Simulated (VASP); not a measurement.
B3Pd: relaxation of cell and atoms with PBE

The system is B3Pd.

```
B Pd
1.0
     3.31142    0.00000    0.00000
     0.00000    3.31142    0.00000
     0.00000    0.00000    3.31142
B Pd
3 1
Direct
  0.00000 0.50000 0.50000
  0.50000 0.00000 0.50000
  0.50000 0.50000 0.00000
  0.00000 0.00000 0.00000
```

The cell was generated, and may not be a known phase.

- Program: VASP 6.6.1
- Task: relaxation of cell and atoms
- Functional: PBE
- Potentials or basis: VASP PAW PBE potentials, release 64 (B, Pd)
- Cutoff: 500 eV
- k mesh: 6 × 6 × 6
- Occupations: gaussian, width 0.2 eV
- Spin: no spin polarisation
- Dipole correction: no
- Further INCAR settings: ALGO = Normal; EDIFF = 1e-07; IBRION = 2; EDIFFG = -0.08; NSW = 36; ISIF = 3

The relaxed volume is 8.85 Å³/atom. The relaxed cell is a = 3.284 Å, b = 3.284 Å, c = 3.284 Å, α = 90.00°, β = 90.00°, γ = 90.00°, the space group after relaxing (to 0.1 Å) is Pm-3m (No. 221) and the energy gained by relaxing is 3.6 meV/atom. The ionic steps are 3 and the pressure after relaxing is 0.0 GPa. The band gap on the k mesh is zero (an odd number of electrons rules out a gap without spin polarisation).

Step by step:
| step | energy change (eV) | largest force (eV/Å) | pressure (GPa) | volume (Å³) |
| --- | --- | --- | --- | --- |
| 1 | 0.0000 | 0.0000 | -5.02 | 36.31 |
| 2 | -0.0084 | 0.0000 | 3.51 | 34.84 |
| 3 | -0.0145 | 0.0000 | 0.00 | 35.41 |

Final structure:
```cif
data_structure
_symmetry_space_group_name_H-M 'P 1'
_symmetry_Int_Tables_number 1
_cell_length_a 3.2837
_cell_length_b 3.2837
_cell_length_c 3.2837
_cell_angle_alpha 90.000
_cell_angle_beta 90.000
_cell_angle_gamma 90.000
_cell_volume 35.41
loop_
_atom_site_label
_atom_site_type_symbol
_atom_site_fract_x
_atom_site_fract_y
_atom_site_fract_z
_atom_site_occupancy
B1 B 0.00000 0.50000 0.50000 1
B2 B 0.50000 0.00000 0.50000 1
B3 B 0.50000 0.50000 0.00000 1
Pd1 Pd 0.00000 0.00000 0.00000 1
```

Levels at points of the mesh, in eV from the Fermi level:
| k point | band 6 | band 7 | band 8 | band 9 | band 10 | band 11 | band 12 | band 13 |
| --- | --- | --- | --- | --- | --- | --- | --- | --- |
| (0.00, 0.00, 0.00) | -4.81 | -4.62 | -4.62 | -4.62 | 2.03 | 2.03 | 2.88 | 2.88 |
| (0.50, 0.00, 0.00) | -4.71 | -4.05 | -0.47 | -0.47 | -0.44 | 0.84 | 0.84 | 1.97 |
| (0.50, 0.50, 0.00) | -6.41 | -4.19 | -2.92 | -2.89 | 0.39 | 2.81 | 2.81 | 3.43 |
| (0.50, 0.50, 0.50) | -6.09 | -6.09 | -3.99 | -3.99 | -0.03 | -0.03 | -0.03 | 2.28 |

Wall time 28 s on 1 thread of Intel Xeon 8259CL (shared host), peak memory 0.14 GiB.

Caveat: an odd number of electrons without spin polarisation forces a metal; a magnetic or distorted state may lie lower.
